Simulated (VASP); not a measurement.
Write the native input for VASP 6.6.1 that does the following.

* Task: single point
* Functional: PBE
* Potentials or basis: VASP PAW PBE potentials, release 64 (Zr_sv, Si)
* Cutoff: 520 eV
* k mesh: 14 × 14 × 14
* Occupations: gaussian, width 0.05 eV
* Spin: no spin polarisation
* Dipole correction: no
* Further INCAR settings: ALGO = Normal; EDIFF = 1e-06; NBANDS = 17

The structure of ZrSi2 lies in POSCAR:

```
ZrSi2
1.0
   -1.6192010073      1.6192010073      4.5852081499
    1.6192010073     -1.6192010073      4.5852081499
    1.6685167741      1.6685167741     -4.5852081499
Zr Si
1 2
Direct
    0.0000000000      0.0000000000      0.0000000000
    0.3100427431      0.3100427431      0.0000000000
    0.6899572569      0.6899572569      0.0000000000
```

The input as run:

INCAR

```
SYSTEM = ZrSi2
PREC     = Accurate       ! precision mode
ENCUT    = 520            ! plane-wave cutoff, eV
EDIFF    = 1E-6           ! SCF threshold, eV
ISMEAR   = 0              ! smearing method
SIGMA    = 0.05           ! smearing width, eV
LREAL    = .False.        ! projectors in reciprocal space
LASPH    = .True.         ! aspherical terms in the spheres
NELM     = 60             ! most SCF steps
ALGO     = Normal         ! electronic algorithm
ISIF     = 2              ! what is computed and relaxed
LWAVE    = .False.        ! write WAVECAR
LCHARG   = .True.         ! write CHGCAR
GGA      = PE             ! functional
LELF     = .True.         ! ELF
LVHAR    = .True.       
NBANDS   = 17             ! bands
```

KPOINTS

```
Automatic mesh
0
Gamma
  14 14 14
  0 0 0
```

Potentials or basis: VASP PAW PBE potentials, release 64 (Zr_sv, Si).

Command:

```sh
$ cat potpaw_PBE.64/Zr_sv/POTCAR potpaw_PBE.64/Si/POTCAR > POTCAR
$ mpirun -np 1 vasp_std > vasp.out
```

Results of the run:

The pressure is 0.1 GPa and the largest force is 0.006 eV/Å. The band gap on the k mesh is zero (bands 10 and 11 overlap by 1.54 eV).

Run time: 10 min on 1 thread of AMD EPYC 9R14 (Zen 4) (shared host), peak memory 0.47 GiB.
